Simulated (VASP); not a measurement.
# O (Pm-3m) in VASP: further runs

O is run at these levels: PBE; tasks: electric field gradients, density of states.

Everything below comes from runs of VASP 6.6.1. Logs are shortened: lines on timing, memory, paths and dates and some standing lists are left out, and cuts for length are marked.

**1. The cell of the first run**

The structure is cubic, space group Pm-3m (No. 221). Conventional cell: a = 2.010 Å, b = 2.010 Å, c = 2.010 Å, α = 90.00°, β = 90.00°, γ = 90.00°. Within 2.7 Å of O (site symmetry m-3m) lie 6 O at 2.01 Å.

**2. Electric field gradients, PBE (volume scaled by 1.02)**

File INCAR:

```
PREC = Accurate
ENCUT = 520
EDIFF = 1E-8
ISMEAR = -1
SIGMA = 0.03
LREAL = F
LASPH = T
NELM = 100
ALGO = Normal
ISIF = 2
LWAVE = F
LCHARG = F
GGA = PE
LEFG = T
NBANDS = 9
```

File KPOINTS:

```
regular mesh
0
Gamma
  18 18 18
```

File POSCAR:

```
O
1.0
    2.0103661101      0.0000000000      0.0000000000
    0.0000000000      2.0103661101      0.0000000000
    0.0000000000      0.0000000000      2.0103661101
O
1
Direct
    0.0000000000      0.0000000000      0.0000000000
```

Potentials or basis: VASP PAW PBE potentials, release 64 (O).

Command:

```bash
$ cat potpaw_PBE.64/O/POTCAR > POTCAR
$ mpirun -np 1 vasp_std > vasp.out
```

OUTCAR:

```text
PREC = Accurate
   ENCUT = 520
   EDIFF = 1E-8
   ISMEAR = -1
   LREAL = F
   LASPH = T
   NELM = 100
   ISIF = 2
   GGA = PE

 ion  position               nearest neighbor table
   1  0.000  0.000  0.000-

  LATTYP: Found a simple cubic cell.
 ALAT       =     2.0103661101

  Lattice vectors:

 A1 = (   2.0103661101,   0.0000000000,   0.0000000000)
 A2 = (   0.0000000000,   2.0103661101,   0.0000000000)
 A3 = (   0.0000000000,   0.0000000000,   2.0103661101)

Analysis of symmetry for initial positions (statically):
=====================================================================
 Subroutine PRICEL returns:
 Original cell was already a primitive cell.

 Routine SETGRP: Setting up the symmetry group for a
 simple cubic supercell.

 Subroutine GETGRP returns: Found 48 space group operations
 (whereof 48 operations were pure point group operations)
 out of a pool of 48 trial point group operations.

The static configuration has the point symmetry O_h .

Analysis of symmetry for dynamics (positions and initial velocities):
=====================================================================
 Subroutine PRICEL returns:
 Original cell was already a primitive cell.

 Routine SETGRP: Setting up the symmetry group for a
 simple cubic supercell.

 Subroutine GETGRP returns: Found 48 space group operations
 (whereof 48 operations were pure point group operations)
 out of a pool of 48 trial point group operations.

The dynamic configuration has the point symmetry O_h .

 Subroutine INISYM returns: Found 48 space group operations
 (whereof 48 operations are pure point group operations),
 and found     1 'primitive' translations

----------------------------------------------------------------------------------------

                                     Primitive cell

  volume of cell :       8.1250

  direct lattice vectors                    reciprocal lattice vectors
     2.010366110  0.000000000  0.000000000     0.497421835  0.000000000  0.000000000
     0.000000000  2.010366110  0.000000000     0.000000000  0.497421835  0.000000000
     0.000000000  0.000000000  2.010366110     0.000000000  0.000000000  0.497421835

  length of vectors
     2.010366110  2.010366110  2.010366110     0.497421835  0.497421835  0.497421835

  position of ions in fractional coordinates (direct lattice)
     0.000000000  0.000000000  0.000000000

  ion indices of the primitive-cell ions
   primitive index   ion index
                 1           1

----------------------------------------------------------------------------------------

 KPOINTS: regular mesh

Automatic generation of k-mesh.
 Grid dimensions read from file:
 generate k-points for:   18   18   18

 Generating k-lattice:

  Cartesian coordinates                     Fractional coordinates (reciprocal lattice)
     0.027634546  0.000000000  0.000000000     0.055555556  0.000000000  0.000000000
     0.000000000  0.027634546  0.000000000     0.000000000  0.055555556  0.000000000
     0.000000000  0.000000000  0.027634546     0.000000000  0.000000000  0.055555556

  Length of vectors
     0.027634546  0.027634546  0.027634546

  Shift w.r.t. Gamma in fractional coordinates (k-lattice)
     0.000000000  0.000000000  0.000000000

 Subroutine IBZKPT returns following result:
 ===========================================

 Found    220 irreducible k-points:

 Following reciprocal coordinates:
            Coordinates               Weight
  0.000000  0.000000  0.000000      1.000000
  0.055556  0.000000  0.000000      6.000000
  0.111111  0.000000  0.000000      6.000000
  0.166667  0.000000  0.000000      6.000000
  0.222222  0.000000  0.000000      6.000000
  0.277778  0.000000  0.000000      6.000000
[... 16 lines left out ...]
  0.277778  0.111111  0.000000     24.000000
  0.333333  0.111111  0.000000     24.000000
 [... further k-points ...]
   k-points           NKPTS =    220   k-points in BZ     NKDIM =    220   number of bands    NBANDS=      9
   number of dos      NEDOS =    301   number of ions     NIONS =      1
   total plane-waves  NPLWV =   4096
   dimension x,y,z NGX =    16 NGY =   16 NGZ =   16
   dimension x,y,z NGXF=    32 NGYF=   32 NGZF=   32
   ions per type =               1
   NGX,Y,Z   is equivalent  to a cutoff of  13.23, 13.23, 13.23 a.u.
   NGXF,Y,Z  is equivalent  to a cutoff of  26.46, 26.46, 26.46 a.u.
 SYSTEM =  unknown system
   PREC   = accura    normal or accurate (medium, high low for compatibility)
   ISTART =      0    job   : 0-new  1-cont  2-samecut
   ICHARG =      2    charge: 1-file 2-atom 10-const
   ISPIN  =      1    spin polarized calculation?
   LNONCOLLINEAR =      F non collinear calculations
   LSORBIT =      F    spin-orbit coupling
   LASPH  =      T    aspherical Exc in radial PAW
   ENCUT  =  520.0 eV  38.22 Ry    6.18 a.u.   3.74  3.74  3.74*2*pi/ulx,y,z
   NELM   =    100;   NELMIN=  2; NELMDL= -5     # of ELM steps
   EDIFF  = 0.1E-07   stopping-criterion for ELM
   LREAL  =      F    real-space projection
   EDIFFG = 0.1E-06   stopping-criterion for IOM
   NSW    =      0    number of steps for IOM
   IBRION =     -1    ionic relax: 0-MD 1-quasi-New 2-CG
   NFREE  =      0    steps in history (QN), initial steepest desc. (CG)
   ISIF   =      2    stress and relaxation
   ISYM   =      2    0-nonsym 1-usesym 2-fastsym
   POTIM  = 0.5000    time-step for ionic-motion
   TEBEG  =    0.0;   TEEND  =   0.0 temperature during run
   PSTRESS=    0.0 pullay stress
   NELECT =       6.0000    total number of electrons
   NUPDOWN=      -1.0000    fix difference up-down
   EMIN   =  10.00;   EMAX   =-10.00  energy-range for DOS
   EFERMI =   0.00;   METHOD = LEGACY
   ISMEAR =    -1;   SIGMA  =   0.03  broadening in eV -4-tet -1-fermi 0-gaus
   EFERMI_NEDOS =   21; number of points for ismear=-14 and -15
   IALGO  =     38    algorithm
   IMIX   =      4    mixing-type and parameters
     AMIX     =   0.40;   BMIX     =  1.00
     AMIX_MAG =   1.60;   BMIX_MAG =  1.00
  volume/ion in A,a.u.               =       8.13        54.83
  Fermi-wavevector in a.u.,A,eV,Ry     =   1.479733  2.796290 29.791459  2.189610
  Thomas-Fermi vector in A             =   2.593854
   LORBIT       =      0    0 simple, 1 ext, 2 COOP (PROOUT), +10 PAW based schemes
   GGA     = PE    functional components
   LHFCALC =     F    Hartree Fock is set to
   AEXX    =    0.0000 exact exchange contribution
   IVDW    =     0    specifies the selected vdW correction
   LEPSILON=     F    determine dielectric tensor
   LRPA    =     F    only Hartree local field effects (RPA)
 non-spin polarized calculation
  energy-cutoff  :      520.00
  volume of cell :        8.13
 maximum number of plane-waves:       228
 NGX is ok and might be reduce to    16
   NGX =  7   NGY =  7   NGZ =  7

 number of electron       6.0000002 magnetization

 Free energy of the ion-electron system (eV)
  ---------------------------------------------------
  ext. energy  EPLUGINS =         0.00000000
  ---------------------------------------------------
  free energy    TOTEN  =        -3.11480987 eV

  energy without entropy =       -3.11247873  energy(sigma->0) =       -3.11364430

 E-fermi :   2.3140     XC(G=0): -11.7664

 val. band max:        2.2919303716   @ k =   0.4444   0.3889   0.2222
 cond. band min:       2.3207720822   @ k =   0.3889   0.1667   0.1111
 fundamental gap:      0.0288417105
 Fermi energy:         2.3140439687

 k-point     1 :       0.0000    0.0000    0.0000
  band No.  band energies     occupation
      1     -19.6275      2.00000
      2       3.3393      0.00000
      3       3.3393      0.00000
      4       3.3393      0.00000
      5      17.9922      0.00000
      6      29.2337      0.00000
      7      29.2337      0.00000
      8      46.3734      0.00000
      9      46.3734      0.00000

 k-point     2 :       0.0556    0.0000    0.0000
  band No.  band energies     occupation
      1     -19.5578      2.00000
      2       3.0256      0.00000
      3       3.3655      0.00000
      4       3.3655      0.00000
      5      18.1341      0.00000
      6      29.3371      0.00000
      7      29.3930      0.00000
      8      46.1430      0.00000
      9      46.1496      0.00000
[... 253 lines left out ...]
 k-point    24 :       0.3333    0.1111    0.0000
  band No.  band energies     occupation
      1     -17.1797      2.00000
      2      -3.1749      2.00000
      3       3.0522      0.00000
      4       4.1279      0.00000
      5      21.2778      0.00000
      6      29.4679      0.00000
      7      32.8837      0.00000
      8      39.4090      0.00000
      9      41.6495      0.00000

 [... further k-points ...]

------------------------ aborting loop because EDIFF is reached ----------------------------------------

  FORCE on cell =-STRESS in cart. coord.  units (eV):
  Direction    XX          YY          ZZ          XY          YZ          ZX
  --------------------------------------------------------------------------------------
  -------------------------------------------------------------------------------------
  Total       -0.1847147     -0.1847147     -0.1847147      0.0000000      0.0000000     -0.0000000
  in kB      -36.4239062    -36.4239062    -36.4239062      0.0000000      0.0000000     -0.0000000
  external PRESSURE =     -36.4239062 kB  Pullay stress =       0.0000000 kB

 VOLUME and BASIS-vectors are now :
 -----------------------------------------------------------------------------
  energy-cutoff  :      520.00
  volume of cell :        8.13
      direct lattice vectors                 reciprocal lattice vectors
     2.010366110  0.000000000  0.000000000     0.497421835  0.000000000  0.000000000
     0.000000000  2.010366110  0.000000000     0.000000000  0.497421835  0.000000000
     0.000000000  0.000000000  2.010366110     0.000000000  0.000000000  0.497421835

 POSITION                                       TOTAL-FORCE (eV/Angst)
 -----------------------------------------------------------------------------------
      0.00000      0.00000      0.00000         0.000000      0.000000      0.000000
 -----------------------------------------------------------------------------------
    total drift:                               -0.000000      0.000000      0.000000

  FREE ENERGIE OF THE ION-ELECTRON SYSTEM (eV)
  ---------------------------------------------------
  free  energy   TOTEN  =        -3.1148098712 eV

  energy  without entropy=       -3.1124787343  energy(sigma->0) =       -3.11364430

 Electric field gradients (V/A^2)
---------------------------------------------------------------------
 ion       V_xx      V_yy      V_zz      V_xy      V_xz      V_yz
---------------------------------------------------------------------
   1       0.000     0.000    -0.000     0.000    -0.000     0.000
---------------------------------------------------------------------

 Electric field gradients after diagonalization (V/A^2)
 (convention: |V_zz| > |V_xx| > |V_yy|)
----------------------------------------------------------------------
 ion       V_xx      V_yy      V_zz     asymmetry (V_yy - V_xx)/ V_zz
----------------------------------------------------------------------
   1       0.000     0.000    -0.000       0.018
----------------------------------------------------------------------

           NMR quadrupolar parameters

 Cq : quadrupolar parameter    Cq=e*Q*V_zz/h
 eta: asymmetry parameters     (V_yy - V_xx)/ V_zz
 Q  : nuclear electric quadrupole moment in mb (millibarn)
----------------------------------------------------------------------
 ion       Cq(MHz)       eta       Q (mb)
----------------------------------------------------------------------
   1      -0.000       0.018       1.000
----------------------------------------------------------------------
```

It took 3.5 s on 1 thread of Intel Xeon 6975P-C (Granite Rapids), shared host; peak memory 0.12 GiB.

What came out:

| Quantity | Value |
| --- | --- |
| Free energy | -3.1148 eV |
| Pressure | -3.6 GPa |
| Band gap on the k mesh | zero (band 3 reaches 4.28 eV, above the bottom of band 4 at -1.16 eV) |

Caveat: without QUAD_EFG the Cq values of the log hold for a quadrupole moment of 1 mb, not for the nuclei.

**3. Electric field gradients, PBE (volume scaled by 1.04)**

File INCAR:

```
SYSTEM = O
PREC = Accurate
ENCUT = 520
EDIFF = 1E-8
ISMEAR = -1
SIGMA = 0.03
LREAL = .False.
LASPH = .True.
NELM = 80
ALGO = Normal
ISIF = 2
LWAVE = .False.
LCHARG = .False.
GGA = PE
LEFG = .True.
NBANDS = 9
```

File KPOINTS:

```
regular mesh
0
Gamma
  18 18 18
  0 0 0
```

File POSCAR:

```
O
1.0
    2.0234208013      0.0000000000      0.0000000000
    0.0000000000      2.0234208013      0.0000000000
    0.0000000000      0.0000000000      2.0234208013
O
1
Direct
    0.0000000000      0.0000000000      0.0000000000
```

Potentials or basis: VASP PAW PBE potentials, release 64 (O).

Command:

```bash
$ cat potpaw_PBE.64/O/POTCAR > POTCAR
$ mpirun -np 1 vasp_std > vasp.out
```

OUTCAR:

```text
SYSTEM = O
   PREC = Accurate
   ENCUT = 520
   EDIFF = 1E-8
   ISMEAR = -1
   LREAL = .False.
   LASPH = .True.
   NELM = 80
   ISIF = 2
   GGA = PE

 ion  position               nearest neighbor table
   1  0.000  0.000  0.000-

  LATTYP: Found a simple cubic cell.
 ALAT       =     2.0234208013

  Lattice vectors:

 A1 = (   2.0234208013,   0.0000000000,   0.0000000000)
 A2 = (   0.0000000000,   2.0234208013,   0.0000000000)
 A3 = (   0.0000000000,   0.0000000000,   2.0234208013)

Analysis of symmetry for initial positions (statically):
=====================================================================
 Subroutine PRICEL returns:
 Original cell was already a primitive cell.

 Routine SETGRP: Setting up the symmetry group for a
 simple cubic supercell.

[... 468 lines left out ...]
  in kB      -65.6556198    -65.6556198    -65.6556198     -0.0000000      0.0000000     -0.0000000
  external PRESSURE =     -65.6556198 kB  Pullay stress =       0.0000000 kB

 VOLUME and BASIS-vectors are now :
 -----------------------------------------------------------------------------
  energy-cutoff  :      520.00
  volume of cell :        8.28
      direct lattice vectors                 reciprocal lattice vectors
     2.023420801  0.000000000  0.000000000     0.494212573  0.000000000  0.000000000
     0.000000000  2.023420801  0.000000000     0.000000000  0.494212573  0.000000000
     0.000000000  0.000000000  2.023420801     0.000000000  0.000000000  0.494212573

 POSITION                                       TOTAL-FORCE (eV/Angst)
 -----------------------------------------------------------------------------------
      0.00000      0.00000      0.00000         0.000000      0.000000      0.000000
 -----------------------------------------------------------------------------------
    total drift:                               -0.000000      0.000000      0.000000

  FREE ENERGIE OF THE ION-ELECTRON SYSTEM (eV)
  ---------------------------------------------------
  free  energy   TOTEN  =        -3.1101700875 eV

  energy  without entropy=       -3.1077968744  energy(sigma->0) =       -3.10898348

 Electric field gradients (V/A^2)
---------------------------------------------------------------------
 ion       V_xx      V_yy      V_zz      V_xy      V_xz      V_yz
---------------------------------------------------------------------
   1       0.000    -0.000     0.000     0.000     0.000    -0.000
---------------------------------------------------------------------

 Electric field gradients after diagonalization (V/A^2)
 (convention: |V_zz| > |V_xx| > |V_yy|)
----------------------------------------------------------------------
 ion       V_xx      V_yy      V_zz     asymmetry (V_yy - V_xx)/ V_zz
----------------------------------------------------------------------
   1       0.000     0.000    -0.000       0.457
----------------------------------------------------------------------

           NMR quadrupolar parameters

 Cq : quadrupolar parameter    Cq=e*Q*V_zz/h
 eta: asymmetry parameters     (V_yy - V_xx)/ V_zz
 Q  : nuclear electric quadrupole moment in mb (millibarn)
----------------------------------------------------------------------
 ion       Cq(MHz)       eta       Q (mb)
----------------------------------------------------------------------
   1      -0.000       0.457       1.000
----------------------------------------------------------------------
```

stdout:

```text
POSCAR found type information on POSCAR O
 POSCAR found :  1 types and       1 ions
 scaLAPACK will be used
 LDA part: xc-table for (Slater+PW92), standard interpolation
 POSCAR, INCAR and KPOINTS ok, starting setup
 FFT: planning ... GRIDC
 FFT: planning ... GRID_SOFT
 FFT: planning ... GRID
 WAVECAR not read
 entering main loop
ion   1
```

Run time: 3.7 s. Hardware: 1 thread of Intel Xeon 6975P-C (Granite Rapids), shared host; peak memory 0.12 GiB.

Results:

```
Free energy            : -3.1102 eV
Pressure               : -6.6 GPa
Band gap on the k mesh : zero (band 3 reaches 3.98 eV, above the bottom of band 4 at -1.32 eV)
```

Caveat: without QUAD_EFG the Cq values of the log hold for a quadrupole moment of 1 mb, not for the nuclei.

(Continued in part 2 of 2.)
